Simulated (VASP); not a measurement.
# SnSe2 in VASP: single point with LDA

Aim: the single point of SnSe2 with LDA.

Program: VASP 6.6.1. These are calculated values, not measurements. Logs are shortened: lines on timing, memory, paths and dates and some standing lists are left out, and cuts for length are marked.

**1. The cell of the first run**

The cell holds a sheet with vacuum, 3 atoms: a = 3.769 Å, b = 3.769 Å, c = 30.160 Å, α = 90.00°, β = 90.00°, γ = 120.00°.

**2. Single point, LDA**

INCAR

```
SYSTEM = SnSe2
ALGO = Normal
DIPOL = 0.5 0.5 0.285
EDIFF = 1E-6
ENCUT = 400
GGA = CA
GGA_COMPAT = .FALSE.
IDIPOL = 3
ISIF = 2
ISMEAR = 0
LASPH = .TRUE.
LCHARG = .TRUE.
LDIPOL = .TRUE.
LELF = .TRUE.
LREAL = .FALSE.
LVACPOTAV = .TRUE.
LVHAR = .TRUE.
LWAVE = .FALSE.
NBANDS = 20
NELM = 120
NELMDL = -8
PREC = Accurate
SIGMA = 0.03
```

KPOINTS

```
k-points
0
G
  12 12 1
  0 0 0
```

POSCAR

```
SnSe2
1.0
    3.7689984942      0.0000000000      0.0000000000
   -1.8844992471      3.2640484428      0.0000000000
    0.0000000000      0.0000000000     30.1599999976
Se Sn
2 1
Direct
    0.3333333333      0.6666666667      0.2324904481
    0.6666666667      0.3333333333      0.3371381992
    0.0000000000      0.0000000000      0.2848143236
```

Potentials or basis: VASP PAW LDA potentials, release 64 (Se, Sn_d).

Run with:

```sh
$ cat potpaw_LDA.64/Se/POTCAR potpaw_LDA.64/Sn_d/POTCAR > POTCAR
$ mpirun -np 1 vasp_std > vasp.out
```

OUTCAR:

```text
SYSTEM = SnSe2
   EDIFF = 1E-6
   ENCUT = 400
   GGA = CA
   ISIF = 2
   ISMEAR = 0
   LASPH = .TRUE.
   LREAL = .FALSE.
   NELM = 120
   NELMDL = -8
   PREC = Accurate

 ion  position               nearest neighbor table
   1  0.333  0.667  0.232-   3 2.69   3 2.69   3 2.69
   2  0.667  0.333  0.337-   3 2.69   3 2.69   3 2.69
   3  0.000  0.000  0.285-   1 2.69   1 2.69   1 2.69   2 2.69   2 2.69   2 2.69

  LATTYP: Found a hexagonal cell.
 ALAT       =     3.7689984942
 C/A-ratio  =     8.0021257753

  Lattice vectors:

 A1 = (   3.7689984942,   0.0000000000,   0.0000000000)
 A2 = (  -1.8844992471,   3.2640484428,   0.0000000000)
 A3 = (   0.0000000000,   0.0000000000,  30.1599999976)

Analysis of symmetry for initial positions (statically):
=====================================================================
 Subroutine PRICEL returns:
 Original cell was already a primitive cell.

 Routine SETGRP: Setting up the symmetry group for a
 hexagonal supercell.

 Subroutine GETGRP returns: Found 12 space group operations
 (whereof  6 operations were pure point group operations)
 out of a pool of 24 trial point group operations.

The static configuration has the point symmetry C_3v.
 The point group associated with its full space group is D_3d.

Analysis of symmetry for dynamics (positions and initial velocities):
=====================================================================
 Subroutine PRICEL returns:
 Original cell was already a primitive cell.

 Routine SETGRP: Setting up the symmetry group for a
 hexagonal supercell.

 Subroutine GETGRP returns: Found 12 space group operations
 (whereof  6 operations were pure point group operations)
 out of a pool of 24 trial point group operations.

The dynamic configuration has the point symmetry C_3v.
 The point group associated with its full space group is D_3d.

 Subroutine INISYM returns: Found 12 space group operations
 (whereof  6 operations are pure point group operations),
 and found     1 'primitive' translations

----------------------------------------------------------------------------------------

                                     Primitive cell

  volume of cell :     371.0342

  direct lattice vectors                    reciprocal lattice vectors
     3.768998494  0.000000000  0.000000000     0.265322473  0.153184001  0.000000000
    -1.884499247  3.264048443  0.000000000     0.000000000  0.306368002  0.000000000
     0.000000000  0.000000000 30.159999998     0.000000000  0.000000000  0.033156499

  length of vectors
     3.768998494  3.768998494 30.159999998     0.306368002  0.306368002  0.033156499

  position of ions in fractional coordinates (direct lattice)
     0.333333333  0.666666667  0.232490448
     0.666666667  0.333333333  0.337138199
     0.000000000  0.000000000  0.284814324

  ion indices of the primitive-cell ions
   primitive index   ion index
                 1           1
                 2           2
                 3           3

----------------------------------------------------------------------------------------

 KPOINTS: k-points

Automatic generation of k-mesh.
 Grid dimensions read from file:
 generate k-points for:   12   12    1

 Generating k-lattice:

  Cartesian coordinates                     Fractional coordinates (reciprocal lattice)
     0.022110206  0.012765333  0.000000000     0.083333333  0.000000000  0.000000000
     0.000000000  0.025530667  0.000000000     0.000000000  0.083333333  0.000000000
     0.000000000  0.000000000  0.033156499     0.000000000  0.000000000  1.000000000

  Length of vectors
     0.025530667  0.025530667  0.033156499

  Shift w.r.t. Gamma in fractional coordinates (k-lattice)
     0.000000000  0.000000000  0.000000000

 Subroutine IBZKPT returns following result:
 ===========================================

 Found     19 irreducible k-points:

 Following reciprocal coordinates:
            Coordinates               Weight
  0.000000  0.000000  0.000000      1.000000
  0.083333  0.000000  0.000000      6.000000
  0.166667 -0.000000  0.000000      6.000000
  0.250000  0.000000  0.000000      6.000000
  0.333333  0.000000  0.000000      6.000000
  0.416667  0.000000  0.000000      6.000000
[... 11 lines left out ...]
  0.333333  0.250000  0.000000     12.000000
  0.333333  0.333333  0.000000      2.000000
   k-points           NKPTS =     19   k-points in BZ     NKDIM =     19   number of bands    NBANDS=     20
   number of dos      NEDOS =    301   number of ions     NIONS =      3
   total plane-waves  NPLWV = 156800
   dimension x,y,z NGX =    28 NGY =   28 NGZ =  200
   dimension x,y,z NGXF=    56 NGYF=   56 NGZF=  400
   ions per type =               2   1
   NGX,Y,Z   is equivalent  to a cutoff of  12.35, 12.35, 11.02 a.u.
   NGXF,Y,Z  is equivalent  to a cutoff of  24.70, 24.70, 22.05 a.u.
 SYSTEM =  SnSe2
   PREC   = accura    normal or accurate (medium, high low for compatibility)
   ISTART =      0    job   : 0-new  1-cont  2-samecut
   ICHARG =      2    charge: 1-file 2-atom 10-const
   ISPIN  =      1    spin polarized calculation?
   LNONCOLLINEAR =      F non collinear calculations
   LSORBIT =      F    spin-orbit coupling
   LASPH  =      T    aspherical Exc in radial PAW
   ENCUT  =  400.0 eV  29.40 Ry    5.42 a.u.   6.15  6.15 49.18*2*pi/ulx,y,z
   NELM   =    120;   NELMIN=  2; NELMDL= -8     # of ELM steps
   EDIFF  = 0.1E-05   stopping-criterion for ELM
   LREAL  =      F    real-space projection
   EDIFFG = 0.1E-04   stopping-criterion for IOM
   NSW    =      0    number of steps for IOM
   IBRION =     -1    ionic relax: 0-MD 1-quasi-New 2-CG
   NFREE  =      0    steps in history (QN), initial steepest desc. (CG)
   ISIF   =      2    stress and relaxation
   ISYM   =      2    0-nonsym 1-usesym 2-fastsym
   POTIM  = 0.5000    time-step for ionic-motion
   TEBEG  =    0.0;   TEEND  =   0.0 temperature during run
   PSTRESS=    0.0 pullay stress
   NELECT =      26.0000    total number of electrons
   NUPDOWN=      -1.0000    fix difference up-down
   EMIN   =  10.00;   EMAX   =-10.00  energy-range for DOS
   EFERMI =   0.00;   METHOD = LEGACY
   ISMEAR =     0;   SIGMA  =   0.03  broadening in eV -4-tet -1-fermi 0-gaus
   EFERMI_NEDOS =   21; number of points for ismear=-14 and -15
   IALGO  =     38    algorithm
   IMIX   =      4    mixing-type and parameters
     AMIX     =   0.40;   BMIX     =  1.00
     AMIX_MAG =   1.60;   BMIX_MAG =  1.00
  volume/ion in A,a.u.               =     123.68       834.62
  Fermi-wavevector in a.u.,A,eV,Ry     =   0.674934  1.275440  6.197942  0.455536
  Thomas-Fermi vector in A             =   1.751800
   LORBIT       =      0    0 simple, 1 ext, 2 COOP (PROOUT), +10 PAW based schemes
   GGA     = CA    functional components
   LHFCALC =     F    Hartree Fock is set to
   AEXX    =    0.0000 exact exchange contribution
   IVDW    =     0    specifies the selected vdW correction
   LEPSILON=     F    determine dielectric tensor
   LRPA    =     F    only Hartree local field effects (RPA)
 non-spin polarized calculation
 Gauss-broadening in eV      SIGMA  =   0.03
  energy-cutoff  :      400.00
  volume of cell :      371.03
 maximum number of plane-waves:      6816
 NGX is ok and might be reduce to    28

 dipolmoment           0.000000      0.000000     -0.000002 electrons x Angstroem

 number of electron      25.9999993 magnetization

 dipolmoment           0.000000      0.000000      0.000006 electrons x Angstroem

 Free energy of the ion-electron system (eV)
  ---------------------------------------------------
  ext. energy  EPLUGINS =         0.00000000
  ---------------------------------------------------
  free energy    TOTEN  =       -13.62922802 eV

  energy without entropy =      -13.62922802  energy(sigma->0) =      -13.62922802

 E-fermi :  -3.8684     XC(G=0):  -2.3754

 val. band max:       -4.0173864189   @ k =   0.0833   0.0000   0.0000
 cond. band min:      -3.3119827754   @ k =   0.5000   0.0000   0.0000
 fundamental gap:      0.7054036435
 Fermi energy:        -3.8684168790

 k-point     1 :       0.0000    0.0000    0.0000
  band No.  band energies     occupation
      1     -25.1481      2.00000
      2     -25.1481      2.00000
      3     -25.0989      2.00000
      4     -25.0869      2.00000
      5     -25.0869      2.00000
      6     -17.8723      2.00000
[... 12 lines left out ...]
     19       1.7247      0.00000
     20       2.1873      0.00000

 k-point     2 :       0.0833    0.0000    0.0000
  band No.  band energies     occupation
      1     -25.1513      2.00000
      2     -25.1449      2.00000
      3     -25.0967      2.00000
      4     -25.0891      2.00000
      5     -25.0867      2.00000
      6     -17.8008      2.00000
[... 12 lines left out ...]
     19       1.8925      0.00000
     20       2.2970      0.00000

 k-point     3 :       0.1667   -0.0000    0.0000
  band No.  band energies     occupation
      1     -25.1612      2.00000
      2     -25.1371      2.00000
      3     -25.0961      2.00000
      4     -25.0888      2.00000
      5     -25.0855      2.00000
      6     -17.5909      2.00000
[... 12 lines left out ...]
     19       2.3167      0.00000
     20       2.6123      0.00000

 k-point     4 :       0.2500    0.0000    0.0000
  band No.  band energies     occupation
      1     -25.1762      2.00000
      2     -25.1286      2.00000
      3     -25.1030      2.00000
      4     -25.0817      2.00000
      5     -25.0791      2.00000
      6     -17.2591      2.00000
[... 12 lines left out ...]
     19       2.8552      0.00000
     20       2.8652      0.00000

 k-point     5 :       0.3333    0.0000    0.0000
  band No.  band energies     occupation
      1     -25.1921      2.00000
      2     -25.1232      2.00000
      3     -25.1093      2.00000
      4     -25.0746      2.00000
      5     -25.0690      2.00000
      6     -16.8434      2.00000
[... 12 lines left out ...]
     19       2.9761      0.00000
     20       3.5067      0.00000

 k-point     6 :       0.4167    0.0000    0.0000
  band No.  band energies     occupation
      1     -25.2041      2.00000
      2     -25.1211      2.00000
      3     -25.1137      2.00000
      4     -25.0675      2.00000
      5     -25.0616      2.00000
      6     -16.4261      2.00000
[... 12 lines left out ...]
     19       3.7017      0.00000
     20       4.2594      0.00000

 k-point     7 :       0.5000    0.0000    0.0000
  band No.  band energies     occupation
      1     -25.2085      2.00000
      2     -25.1206      2.00000
      3     -25.1152      2.00000
      4     -25.0646      2.00000
      5     -25.0588      2.00000
      6     -16.2060      2.00000
[... 12 lines left out ...]
     19       4.5909      0.00000
     20       4.7042      0.00000
[... 162 lines left out ...]
 k-point    15 :       0.3333    0.1667    0.0000
  band No.  band energies     occupation
      1     -25.1918      2.00000
      2     -25.1346      2.00000
      3     -25.1058      2.00000
      4     -25.0763      2.00000
      5     -25.0599      2.00000
      6     -16.2803      2.00000
[... 12 lines left out ...]
     19       3.9740      0.00000
     20       4.4923      0.00000

 k-point    16 :       0.4167    0.1667    0.0000
  band No.  band energies     occupation
      1     -25.1943      2.00000
      2     -25.1351      2.00000
      3     -25.1066      2.00000
      4     -25.0722      2.00000
      5     -25.0601      2.00000
      6     -16.0697      2.00000
[... 12 lines left out ...]
     19       4.7617      0.00000
     20       4.8515      0.00000

 k-point    17 :       0.2500    0.2500    0.0000
  band No.  band energies     occupation
      1     -25.1837      2.00000
      2     -25.1418      2.00000
      3     -25.1001      2.00000
      4     -25.0830      2.00000
      5     -25.0601      2.00000
      6     -16.3011      2.00000
[... 12 lines left out ...]
     19       3.4054      0.00000
     20       4.0010      0.00000

 k-point    18 :       0.3333    0.2500    0.0000
  band No.  band energies     occupation
      1     -25.1808      2.00000
      2     -25.1488      2.00000
      3     -25.0976      2.00000
      4     -25.0805      2.00000
      5     -25.0610      2.00000
      6     -15.9905      2.00000
[... 12 lines left out ...]
     19       4.4418      0.00000
     20       4.5765      0.00000

 k-point    19 :       0.3333    0.3333    0.0000
  band No.  band energies     occupation
      1     -25.1653      2.00000
      2     -25.1653      2.00000
      3     -25.0881      2.00000
      4     -25.0881      2.00000
      5     -25.0622      2.00000
      6     -15.7843      2.00000
[... 12 lines left out ...]
     19       4.6919      0.00000
     20       4.6952      0.00000

------------------------ aborting loop because EDIFF is reached ----------------------------------------

  FORCE on cell =-STRESS in cart. coord.  units (eV):
  Direction    XX          YY          ZZ          XY          YZ          ZX
  --------------------------------------------------------------------------------------
  -------------------------------------------------------------------------------------
  Total        0.0779774      0.0779774      0.0840207     -0.0000000      0.0000000      0.0000000
  in kB        0.3367175      0.3367175      0.3628132     -0.0000000      0.0000000      0.0000000
  external PRESSURE =       0.3454161 kB  Pullay stress =       0.0000000 kB

 VOLUME and BASIS-vectors are now :
 -----------------------------------------------------------------------------
  energy-cutoff  :      400.00
  volume of cell :      371.03
      direct lattice vectors                 reciprocal lattice vectors
     3.768998494  0.000000000  0.000000000     0.265322473  0.153184001  0.000000000
    -1.884499247  3.264048443  0.000000000     0.000000000  0.306368002  0.000000000
     0.000000000  0.000000000 30.159999998     0.000000000  0.000000000  0.033156499

 POSITION                                       TOTAL-FORCE (eV/Angst)
 -----------------------------------------------------------------------------------
     -0.00000      2.17603      7.01191        -0.000000      0.000000     -0.035133
      1.88450      1.08802     10.16809         0.000000     -0.000000      0.035133
      0.00000      0.00000      8.59000        -0.000000      0.000000     -0.000000
 -----------------------------------------------------------------------------------
    total drift:                               -0.000000      0.000000      0.000176

  FREE ENERGIE OF THE ION-ELECTRON SYSTEM (eV)
  ---------------------------------------------------
  free  energy   TOTEN  =       -13.6292280178 eV

  energy  without entropy=      -13.6292280178  energy(sigma->0) =      -13.62922802

 vacuum level on the upper side and lower side of the slab         2.123         2.123
```

It took 3.2 min on 1 thread of Intel Xeon 8481C, shared host; peak memory 0.34 GiB.

What came out:

* Free energy: -13.6292 eV
* Largest force: 0.035 eV/Å
* Band gap on the k mesh: 0.71 eV (least direct gap 1.08 eV)

Forces in eV/Å, atoms in the order of the input:
```
Se   0.000  0.000 -0.035
Se   0.000  0.000  0.035
Sn   0.000  0.000  0.000
```

Levels at points of the mesh, in eV from the valence-band top:
```csv
k point,band 11,band 12,band 13,band 14,band 15,band 16
"(0.00, 0.00, 0.00)",-0.50,-0.06,-0.06,1.63,3.03,4.61
"(0.50, 0.00, 0.00)",-2.36,-0.82,-0.37,0.71,3.98,5.27
```

Caveat: semilocal functionals underestimate gaps, and a narrow one can read as zero; spin-orbit coupling is left out, which moves the levels of the heavy elements.
